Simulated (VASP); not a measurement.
A run of VASP 6.6.1:

File POSCAR:

```
AlAs
1.0
    0.0000000000      2.8304000000      2.8304000000
    2.8304000000      0.0000000000      2.8304000000
    2.8304000000      2.8304000000      0.0000000000
As Al
1 1
Direct
    0.7500000000      0.7500000000      0.7500000000
    0.0000000000      0.0000000000      0.0000000000
```

INCAR.step1

```
ALGO = Normal ; EDIFF = 1E-5
ENCUT = 400 ; GGA = PE
GGA_COMPAT = F ; ISIF = 2
ISMEAR = -1 ; LASPH = T
LCHARG = F ; LREAL = F
LWAVE = T ; NBANDS = 11
NELM = 120 ; PREC = Accurate
SIGMA = 0.05
```

INCAR.step2

```
AEXX = 0.25 ; ALGO = Normal
EDIFF = 1E-6 ; ENCUT = 400
GGA = PE ; GGA_COMPAT = F
HFSCREEN = 0.3 ; ISIF = 2
ISMEAR = -1 ; ISTART = 1
LASPH = T ; LCHARG = F
LHFCALC = T ; LREAL = F
LWAVE = F ; NBANDS = 11
NELM = 120 ; PREC = Accurate
PRECFOCK = Normal ; SIGMA = 0.05
```

Contents of KPOINTS:

```
k-points
0
Gamma
  4 4 4
```

Potentials or basis: VASP PAW PBE potentials, release 64 (As, Al).

The run is started by

```sh
$ cat potpaw_PBE.64/As/POTCAR potpaw_PBE.64/Al/POTCAR > POTCAR
$ cp INCAR.step1 INCAR
$ mpirun -np 1 vasp_std > vasp.out
$ cp INCAR.step2 INCAR
$ mpirun -np 1 vasp_std > vasp.out
```

Hardware: 1 thread of AMD EPYC 7R13 Processor (Zen 3), with other jobs on the host.

Problem. How long does it take, and how much memory?

Solution. Wall time 61 s on 1 thread of AMD EPYC 7R13 Processor (Zen 3), with other jobs on the host, peak memory 0.23 GiB. Counts: k points 8.
